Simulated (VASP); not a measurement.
Wanted: the native input for a VASP 6.6.1 run.

| Property | Result |
| --- | --- |
| Task | single point |
| Functional | r2SCAN |
| Dispersion | rVV10 |
| Potentials or basis | VASP PAW PBE potentials, release 64 (B, As) |
| Cutoff | 460 eV |
| k mesh | 12 × 12 × 1 |
| Occupations | gaussian, width 0.04 eV |
| Spin | no spin polarisation |
| Dipole correction | yes |
| Further INCAR settings | ALGO = Normal; EDIFF = 1e-06; NBANDS = 11 |

The system is BAs, a slab with vacuum.

```
B As
1.0
     3.45064    0.00000    0.00000
    -1.72532    2.98834    0.00000
     0.00000    0.00000   21.82000
B As
1 1
Direct
  0.00000 0.00000 0.66866
  0.33333 0.66667 0.66844
```

The input as run:

POSCAR

```
BAs
1.0
    3.4506422843      0.0000000000      0.0000000000
   -1.7253211422      2.9883438775      0.0000000000
    0.0000000000      0.0000000000     21.8200000000
B As
1 1
Direct
    0.0000000000      0.0000000000      0.6686566903
    0.3333333333      0.6666666667      0.6684366088
```

INCAR.step1

```
SYSTEM = BAs
PREC = Accurate ; ENCUT = 460
ISMEAR = 0 ; SIGMA = 0.04
LREAL = .False. ; LASPH = .True.
NELM = 120 ; LDIPOL = .True.
IDIPOL = 3 ; DIPOL = 0.5 0.5 0.669
NBANDS = 11 ; GGA = PE
ALGO = Normal ; EDIFF = 1E-5
LWAVE = .True. ; LCHARG = .False.
GGA_COMPAT = .False. ; NELMDL = -8
```

INCAR.step2

```
SYSTEM = BAs
PREC = Accurate ; ENCUT = 460
EDIFF = 1E-6 ; ISMEAR = 0
SIGMA = 0.04 ; LREAL = .False.
LASPH = .True. ; NELM = 120
ALGO = Normal ; ISIF = 2
LWAVE = .False. ; LCHARG = .True.
LDIPOL = .True. ; IDIPOL = 3
DIPOL = 0.5 0.5 0.669 ; METAGGA = R2SCAN
LMIXTAU = .True. ; LUSE_VDW = .True.
IVDW_NL = 2 ; BPARAM = 11.95
CPARAM = 0.0093 ; LELF = .True.
LVHAR = .True. ; LVACPOTAV = .True.
NBANDS = 11 ; ISTART = 1
GGA_COMPAT = .False.
```

KPOINTS

```
regular mesh
0
Gamma
  12 12 1
  0 0 0
```

Potentials or basis: VASP PAW PBE potentials, release 64 (B, As).

The run is started by

```sh
$ cat potpaw_PBE.64/B/POTCAR potpaw_PBE.64/As/POTCAR > POTCAR
$ cp INCAR.step1 INCAR
$ mpirun -np 1 vasp_std > vasp.out
$ cp INCAR.step2 INCAR
$ mpirun -np 1 vasp_std > vasp.out
```

It gave:

* Largest force: 0.007 eV/Å
* Band gap on the k mesh: 1.03 eV

Caveat: the PAW data sets were made with another functional, which shifts forces and pressure a little.

Run time: 12 min on 1 thread of Intel Xeon 8259CL, on a shared host, peak memory 0.66 GiB.
